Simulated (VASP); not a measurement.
## WSe2: single point with PBEsol+D3(BJ)

WSe2, a slab with vacuum:

```
Se W
1.0
     3.24044    0.00000    0.00000
    -1.62022    2.80630    0.00000
     0.00000    0.00000   21.56000
Se W
2 1
Direct
  0.66667 0.33333 0.35138
  0.66667 0.33333 0.50718
  0.33333 0.66667 0.42934
```

```
Program                : VASP 6.6.1
Task                   : single point
Functional             : PBEsol
Dispersion             : D3(BJ)
Potentials or basis    : VASP PAW PBE potentials, release 64 (Se, W_sv)
Cutoff                 : 400 eV
k mesh                 : 12 × 12 × 1
Occupations            : gaussian, width 0.04 eV
Spin                   : no spin polarisation
Dipole correction      : yes
Further INCAR settings : ALGO = Normal; EDIFF = 1e-06; NBANDS = 20; NELMDL = -8
```

```yaml
Largest_force: 0.107 eV/Å
Band_gap_on_the_k_mesh: 1.65 eV (least direct gap 1.81 eV)
Dispersion_energy_per_atom: -0.292 eV
```

Forces in eV/Å, atoms in the order of the input:
```
Se   0.000  0.000 -0.066
Se   0.000  0.000  0.107
W    0.000  0.000 -0.041
```

Levels at points of the mesh, in eV from the valence-band top:
| k point | band 11 | band 12 | band 13 | band 14 | band 15 | band 16 |
| --- | --- | --- | --- | --- | --- | --- |
| (0.00, 0.00, 0.00) | -1.11 | -1.11 | -0.51 | 3.15 | 3.15 | 3.33 |
| (0.50, 0.00, 0.00) | -2.26 | -1.05 | -0.77 | 2.65 | 2.91 | 3.79 |

Run time: 98 s on 1 thread of Intel(R) Xeon(R) Processor (Emerald Rapids) (shared host), peak memory 0.29 GiB.

Caveat: the PAW data sets were made with another functional, which shifts forces and pressure a little; spin-orbit coupling is left out, which moves the levels of the heavy elements.
